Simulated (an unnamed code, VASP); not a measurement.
**BP2: VASP beside the unnamed code**

```
CELL_PARAMETERS angstrom
4.13294 0.00000 0.00000
-2.06647 3.57923 0.00000
0.00000 0.00000 2.37568
ATOMIC_POSITIONS crystal
B 0.00000 0.00000 0.00000
P 0.66667 0.33333 0.50000
P 0.33333 0.66667 0.50000
```

Alike in both runs: task relaxation of cell and atoms; functional PBE; k mesh 12 × 12 × 18; occupations gaussian, width 0.1 eV; no spin polarisation.

```csv
,VASP,unnamed code
version,VASP 6.6.1,unnamed code
potentials or method,"VASP PAW PBE potentials, release 64 (B, P), cutoff 600 eV","scalar-relativistic, plane waves, PAW"
valence electrons in the cell,13,13
```

VASP gave:

```
gap on the k mesh at the Fermi level, each at its own relaxed structure (eV)  : none
relaxed volume (Å³/atom)                                                      : 11.86
relaxed length of the cell vector where the two differ most in proportion (Å) : 2.345
```

**Question.** Estimate the unnamed code's values.

**Answer.** gap on the k mesh at the Fermi level, each at its own relaxed structure (eV): none; relaxed volume (Å³/atom): 11.88; relaxed length of the cell vector where the two differ most in proportion (Å): 2.346.

A gap of «none» marks a metal or a gap that the smearing closes.
